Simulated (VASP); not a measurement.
A run of VASP 6.6.1 is set up as follows.

File INCAR:

```
SYSTEM = Hf
ALGO = Normal ; EDIFF = 1E-6
ENCUT = 500 ; GGA = CA
GGA_COMPAT = .FALSE. ; ISIF = 2
ISMEAR = -1 ; LASPH = .TRUE.
LCHARG = .FALSE. ; LREAL = .FALSE.
LWAVE = .FALSE. ; NBANDS = 17
NELM = 120 ; PREC = Accurate
SIGMA = 0.05
```

File KPOINTS:

```
k-points
0
G
  12 12 7
  0 0 0
```

POSCAR

```
Hf
1.0
    3.1492390096      0.0000000000      0.0000000000
   -1.5746195048      2.7273209849      0.0000000000
    0.0000000000      0.0000000000      4.9768570432
Hf
2
Direct
    0.3333333333      0.6666666667      0.2500000000
    0.6666666667      0.3333333333      0.7500000000
```

Potentials or basis: VASP PAW LDA potentials, release 64 (Hf_pv).

Command:

```bash
$ cat potpaw_LDA.64/Hf_pv/POTCAR > POTCAR
$ mpirun -np 1 vasp_std > vasp.out
```

Q: Predict the band gap on the k mesh.

A: Zero (bands 10 and 11 overlap by 1.39 eV).

Q: Predict the pressure.

A: -2.9 GPa.

Stress tensor (GPa, compression positive):
```
-2.91  0.00  0.00
 0.00 -2.91  0.00
 0.00  0.00 -2.78
```

Caveat: spin-orbit coupling is left out, which moves the levels of the heavy elements.

A run of the LDA single point behind this (2 atoms in its input) took 26 s (wall time) on one MPI rank of Intel Xeon 8481C. The host was shared with other jobs, which can slow a run.
